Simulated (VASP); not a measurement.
Ti, 1 atom in the cell. It takes space group Fm-3m (No. 225, cubic). Conventional cell: a = 4.001 Å, b = 4.001 Å, c = 4.001 Å, α = 90.00°, β = 90.00°, γ = 90.00°. Ti (site symmetry m-3m) has 12 Ti at 2.83 Å within 3.7 Å. This isn't the form of Ti at room conditions, which is hcp.

- Program: VASP 6.6.1
- Task: single point
- Functional: LDA
- Potentials or basis: VASP PAW LDA potentials, release 64 (Ti_sv)
- Cutoff: 520 eV
- k mesh: 22 × 22 × 22
- Occupations: gaussian, width 0.15 eV
- Spin: collinear spin
- Starting moments: [0.5] μB
- Fixed moment: 0.5 μB
- Dipole correction: no
- Further INCAR settings: ALGO = Normal; EDIFF = 1e-06; NBANDS = 16

Potentials or basis: VASP PAW LDA potentials, release 64 (Ti_sv).

Run with:

```sh
$ cat potpaw_LDA.64/Ti_sv/POTCAR > POTCAR
$ mpirun -np 1 vasp_std > vasp.out
```

Hardware: 1 thread of Intel(R) Xeon(R) 6975P-C (Granite Rapids) (shared host).

Question: How long does it take, and how much memory?

Answer: It took 53 s on 1 thread of Intel(R) Xeon(R) 6975P-C (Granite Rapids), with other jobs on the host, peak memory 0.23 GiB. Counts: scf iterations 14, k points 328.
